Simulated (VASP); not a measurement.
A run of VASP 6.6.1 is set up as follows.

INCAR

```
SYSTEM = Ni
PREC = Accurate ; ENCUT = 520
EDIFF = 1E-6 ; ISMEAR = -1
SIGMA = 0.13605693000000002 ; LREAL = .False.
LASPH = .True. ; NELM = 100
ALGO = Normal ; ISIF = 2
LWAVE = .False. ; LCHARG = .False.
GGA = PE ; NBANDS = 11
```

File KPOINTS:

```
regular mesh
0
Gamma
  14 14 14
  0 0 0
```

The input POSCAR:

```
Ni
1.0
    2.3317585746      0.0000000000      0.0000000000
    0.0000000000      2.3317585746      0.0000000000
    0.0000000000      0.0000000000      2.3317585746
Ni
1
Direct
    0.0000000000      0.0000000000      0.0000000000
```

Potentials or basis: VASP PAW PBE potentials, release 64 (Ni).

Run with:

```bash
$ cat potpaw_PBE.64/Ni/POTCAR > POTCAR
$ mpirun -np 1 vasp_std > vasp.out
```

Task: Predict the band gap on the k mesh.

Result: Zero (band 5 reaches 8.11 eV, above the bottom of band 6 at 6.85 eV).

Task: Estimate the pressure.

Result: -0.6 GPa.

Caveat: the run has no spin polarisation. Spin polarisation is off, so any magnetic state and its effect on volume and gap are missing.

The PBE single point behind this took 9.8 s on one MPI rank of Intel Xeon 6975P-C. The host was shared with other jobs, which can slow a run.
